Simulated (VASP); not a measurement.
# Ti (Im-3m) in VASP: relaxation of cell and atoms with PBEsol

Aim: the relaxation of cell and atoms of Ti with PBEsol.

Everything below comes from runs of VASP 6.6.1. Logs are shortened: lines on timing, memory, paths and dates and some standing lists are left out, and cuts for length are marked.

**1. The cell of the first run**

It takes space group Im-3m (No. 229, cubic). Conventional cell: a = 3.282 Å, b = 3.282 Å, c = 3.282 Å, α = 90.00°, β = 90.00°, γ = 90.00°. Within 3.7 Å of Ti (site symmetry m-3m) lie 14 Ti at 2.84 to 3.28 Å.

This isn't the form of Ti at room conditions, which is hcp.

**2. Relaxation of cell and atoms, PBEsol**

File INCAR:

```
SYSTEM = Ti
PREC = Accurate
ENCUT = 500
EDIFF = 1E-7
ISMEAR = 1
SIGMA = 0.05
LREAL = .False.
LASPH = .True.
NELM = 120
ALGO = Normal
ISIF = 3
LWAVE = .False.
LCHARG = .False.
GGA = PS
IBRION = 2
NSW = 60
EDIFFG = -0.01
GGA_COMPAT = .False.
NELMIN = 4
```

File KPOINTS:

```
regular mesh
0
Gamma
  9 9 9
  0 0 0
```

File POSCAR:

```
Ti
1.0
   -1.6410000000      1.6410000000      1.6410000000
    1.6410000000     -1.6410000000      1.6410000000
    1.6410000000      1.6410000000     -1.6410000000
Ti
1
Direct
    0.0000000000      0.0000000000      0.0000000000
```

Potentials or basis: VASP PAW PBE potentials, release 64 (Ti_sv).

Started as:

```
$ cat potpaw_PBE.64/Ti_sv/POTCAR > POTCAR
$ mpirun -np 1 vasp_std > vasp.out
```

OUTCAR:

```text
SYSTEM = Ti
   PREC = Accurate
   ENCUT = 500
   EDIFF = 1E-7
   ISMEAR = 1
   LREAL = .False.
   LASPH = .True.
   NELM = 120
   ISIF = 3
   GGA = PS
   IBRION = 2
   NSW = 60
   EDIFFG = -0.01
   NELMIN = 4

 ion  position               nearest neighbor table
   1  0.000  0.000  0.000-

  LATTYP: Found a body centered cubic cell.
 ALAT       =     3.2820000000

  Lattice vectors:

 A1 = (  -1.6410000000,   1.6410000000,   1.6410000000)
 A2 = (   1.6410000000,  -1.6410000000,   1.6410000000)
 A3 = (   1.6410000000,   1.6410000000,  -1.6410000000)

Analysis of symmetry for initial positions (statically):
=====================================================================
 Subroutine PRICEL returns:
 Original cell was already a primitive cell.

 Routine SETGRP: Setting up the symmetry group for a
 body centered cubic supercell.

 Subroutine GETGRP returns: Found 48 space group operations
 (whereof 48 operations were pure point group operations)
 out of a pool of 48 trial point group operations.

The static configuration has the point symmetry O_h .

Analysis of symmetry for dynamics (positions and initial velocities):
=====================================================================
 Subroutine PRICEL returns:
 Original cell was already a primitive cell.

 Routine SETGRP: Setting up the symmetry group for a
 body centered cubic supercell.

 Subroutine GETGRP returns: Found 48 space group operations
 (whereof 48 operations were pure point group operations)
 out of a pool of 48 trial point group operations.

The dynamic configuration has the point symmetry O_h .

 Subroutine INISYM returns: Found 48 space group operations
 (whereof 48 operations are pure point group operations),
 and found     1 'primitive' translations

----------------------------------------------------------------------------------------

                                     Primitive cell

  volume of cell :      17.6761

  direct lattice vectors                    reciprocal lattice vectors
    -1.641000000  1.641000000  1.641000000     0.000000000  0.304692261  0.304692261
     1.641000000 -1.641000000  1.641000000     0.304692261  0.000000000  0.304692261
     1.641000000  1.641000000 -1.641000000     0.304692261  0.304692261  0.000000000

  length of vectors
     2.842295375  2.842295375  2.842295375     0.430899928  0.430899928  0.430899928

  position of ions in fractional coordinates (direct lattice)
     0.000000000  0.000000000  0.000000000

  ion indices of the primitive-cell ions
   primitive index   ion index
                 1           1

----------------------------------------------------------------------------------------

 KPOINTS: regular mesh

Automatic generation of k-mesh.
 Grid dimensions read from file:
 generate k-points for:    9    9    9

 Generating k-lattice:

  Cartesian coordinates                     Fractional coordinates (reciprocal lattice)
     0.000000000  0.033854696  0.033854696     0.111111111  0.000000000  0.000000000
     0.033854696  0.000000000  0.033854696     0.000000000  0.111111111  0.000000000
     0.033854696  0.033854696  0.000000000     0.000000000  0.000000000  0.111111111

  Length of vectors
     0.047877770  0.047877770  0.047877770

  Shift w.r.t. Gamma in fractional coordinates (k-lattice)
     0.000000000  0.000000000  0.000000000

 Subroutine IBZKPT returns following result:
 ===========================================

 Found     35 irreducible k-points:

 Following reciprocal coordinates:
            Coordinates               Weight
  0.000000  0.000000  0.000000      1.000000
  0.111111  0.000000  0.000000     12.000000
  0.222222  0.000000  0.000000     12.000000
  0.333333  0.000000  0.000000     12.000000
  0.444444  0.000000  0.000000     12.000000
  0.111111  0.111111  0.000000     24.000000
[... 16 lines left out ...]
 -0.333333  0.444444  0.111111     48.000000
 -0.444444 -0.444444  0.111111     24.000000
 [... further k-points ...]
   k-points           NKPTS =     35   k-points in BZ     NKDIM =     35   number of bands    NBANDS=     10
   number of dos      NEDOS =    301   number of ions     NIONS =      1
   total plane-waves  NPLWV =  13824
   dimension x,y,z NGX =    24 NGY =   24 NGZ =   24
   dimension x,y,z NGXF=    48 NGYF=   48 NGZF=   48
   ions per type =               1
   NGX,Y,Z   is equivalent  to a cutoff of  14.04, 14.04, 14.04 a.u.
   NGXF,Y,Z  is equivalent  to a cutoff of  28.08, 28.08, 28.08 a.u.
 SYSTEM =  Ti
   PREC   = accura    normal or accurate (medium, high low for compatibility)
   ISTART =      0    job   : 0-new  1-cont  2-samecut
   ICHARG =      2    charge: 1-file 2-atom 10-const
   ISPIN  =      1    spin polarized calculation?
   LNONCOLLINEAR =      F non collinear calculations
   LSORBIT =      F    spin-orbit coupling
   LASPH  =      T    aspherical Exc in radial PAW
   ENCUT  =  500.0 eV  36.75 Ry    6.06 a.u.   5.18  5.18  5.18*2*pi/ulx,y,z
   NELM   =    120;   NELMIN=  4; NELMDL= -5     # of ELM steps
   EDIFF  = 0.1E-06   stopping-criterion for ELM
   LREAL  =      F    real-space projection
   EDIFFG = -.1E-01   stopping-criterion for IOM
   NSW    =     60    number of steps for IOM
   IBRION =      2    ionic relax: 0-MD 1-quasi-New 2-CG
   NFREE  =      1    steps in history (QN), initial steepest desc. (CG)
   ISIF   =      3    stress and relaxation
   ISYM   =      2    0-nonsym 1-usesym 2-fastsym
   POTIM  = 0.5000    time-step for ionic-motion
   TEBEG  =    0.0;   TEEND  =   0.0 temperature during run
   PSTRESS=    0.0 pullay stress
   NELECT =      12.0000    total number of electrons
   NUPDOWN=      -1.0000    fix difference up-down
   EMIN   =  10.00;   EMAX   =-10.00  energy-range for DOS
   EFERMI =   0.00;   METHOD = LEGACY
   ISMEAR =     1;   SIGMA  =   0.05  broadening in eV -4-tet -1-fermi 0-gaus
   EFERMI_NEDOS =   21; number of points for ismear=-14 and -15
   IALGO  =     38    algorithm
   IMIX   =      4    mixing-type and parameters
     AMIX     =   0.40;   BMIX     =  1.00
     AMIX_MAG =   1.60;   BMIX_MAG =  1.00
  volume/ion in A,a.u.               =      17.68       119.28
  Fermi-wavevector in a.u.,A,eV,Ry     =   1.438821  2.718977 28.166848  2.070205
  Thomas-Fermi vector in A             =   2.557745
   LORBIT       =      0    0 simple, 1 ext, 2 COOP (PROOUT), +10 PAW based schemes
   GGA     = PS    functional components
   LHFCALC =     F    Hartree Fock is set to
   AEXX    =    0.0000 exact exchange contribution
   IVDW    =     0    specifies the selected vdW correction
   LEPSILON=     F    determine dielectric tensor
   LRPA    =     F    only Hartree local field effects (RPA)
 conjugate gradient relaxation of ions
 non-spin polarized calculation
 Methfessel and Paxton  Order N= 1 SIGMA  =   0.05
  energy-cutoff  :      500.00
  volume of cell :       17.68
 maximum number of plane-waves:       462
 NGX is ok and might be reduce to    24

--------------------------------------- Ionic step        1  -------------------------------------------

 number of electron      12.0000001 magnetization

 Free energy of the ion-electron system (eV)
  ---------------------------------------------------
  ext. energy  EPLUGINS =         0.00000000
  ---------------------------------------------------
  free energy    TOTEN  =        -8.20192681 eV

  energy without entropy =       -8.20256693  energy(sigma->0) =       -8.20214018

------------------------ aborting loop because EDIFF is reached ----------------------------------------

  FORCE on cell =-STRESS in cart. coord.  units (eV):
  Direction    XX          YY          ZZ          XY          YZ          ZX
  --------------------------------------------------------------------------------------
  -------------------------------------------------------------------------------------
  Total       -0.7480100     -0.7480100     -0.7480100      0.0000000      0.0000000      0.0000000
  in kB      -67.8003962    -67.8003962    -67.8003962      0.0000000      0.0000000      0.0000000
  external PRESSURE =     -67.8003962 kB  Pullay stress =       0.0000000 kB
[... 55 lines left out ...]
  energy  without entropy=       -8.2137045129  energy(sigma->0) =       -8.21494613

--------------------------------------- Ionic step        3  -------------------------------------------

 number of electron      12.0000000 magnetization

 Free energy of the ion-electron system (eV)
  ---------------------------------------------------
  ext. energy  EPLUGINS =         0.00000000
  ---------------------------------------------------
  free energy    TOTEN  =        -8.22643715 eV

  energy without entropy =       -8.22598718  energy(sigma->0) =       -8.22628716

 E-fermi :   8.4700     XC(G=0): -11.8650

 val. band max:        8.4667053476   @ k =   0.2222   0.2222   0.0000
 cond. band min:       8.5030859791   @ k =   0.1111   0.1111   0.1111
 fundamental gap:      0.0363806315
 Fermi energy:         8.4700157933

 k-point     1 :       0.0000    0.0000    0.0000
  band No.  band energies     occupation
      1     -47.7553      2.00000
      2     -23.6436      2.00000
      3     -23.6436      2.00000
      4     -23.6436      2.00000
      5       2.4096      2.00000
      6       9.4798      0.00000
      7       9.4798      0.00000
      8       9.4798      0.00000
      9      11.3595      0.00000
     10      11.3595      0.00000
[... 287 lines left out ...]
 k-point    24 :      -0.4444   -0.4444    0.1111
  band No.  band energies     occupation
      1     -47.5651      2.00000
      2     -24.3541      2.00000
      3     -24.0124      2.00000
      4     -23.7669      2.00000
      5       6.6953      2.00000
      6       8.1846      2.00000
      7       8.5263     -0.06743
      8      10.8077      0.00000
      9      12.3928      0.00000
     10      14.4041      0.00000

 [... further k-points ...]
[... 5 lines left out ...]
  --------------------------------------------------------------------------------------
  -------------------------------------------------------------------------------------
  Total        0.0021678      0.0021678      0.0021678      0.0000000      0.0000000      0.0000000
  in kB        0.2098366      0.2098366      0.2098366      0.0000000      0.0000000      0.0000000
  external PRESSURE =       0.2098366 kB  Pullay stress =       0.0000000 kB
[... 16 lines left out ...]
  FREE ENERGIE OF THE ION-ELECTRON SYSTEM (eV)
  ---------------------------------------------------
  free  energy   TOTEN  =        -8.2264371472 eV

  energy  without entropy=       -8.2259871755  energy(sigma->0) =       -8.22628716

 reached required accuracy - stopping structural energy minimisation
```

Wall time 17 s (1 thread of Intel Xeon 8481C, shared host); peak memory 0.15 GiB.

What came out:

* Free energy: -8.2264 eV
* Relaxed volume: 16.55 Å³/atom
* Relaxed cell: a = 2.781 Å, b = 2.781 Å, c = 2.781 Å, α = 109.47°, β = 109.47°, γ = 109.47°
* Space group after relaxing (to 0.1 Å): Im-3m (No. 229)
* Energy gained by relaxing: 24.5 meV/atom
* Ionic steps: 3
* Pressure after relaxing: 0.0 GPa
* Band gap on the k mesh: zero (bands 6 and 7 overlap by 1.61 eV)

Step by step:
| step | energy change (eV) | largest force (eV/Å) | pressure (GPa) | volume (Å³) |
| --- | --- | --- | --- | --- |
| 1 | 0.0000 | 0.0000 | -6.78 | 17.68 |
| 2 | -0.0136 | 0.0000 | 4.90 | 15.83 |
| 3 | -0.0245 | 0.0000 | 0.02 | 16.55 |

Final structure:
```
Ti
1.0
    -1.60546    1.60546    1.60546
     1.60546   -1.60546    1.60546
     1.60546    1.60546   -1.60546
Ti
1
Direct
  0.00000 0.00000 0.00000
```

Levels at points of the mesh, in eV from the Fermi level:
```csv
k point,band 3,band 4,band 5,band 6,band 7,band 8,band 9,band 10
"(0.00, 0.00, 0.00)",-32.11,-32.11,-6.06,1.01,1.01,1.01,2.89,2.89
```

Caveat: the PAW data sets were made with another functional, which shifts forces and pressure a little.

The gap in the log of VASP goes by the Fermi energy; the results here count the filled bands.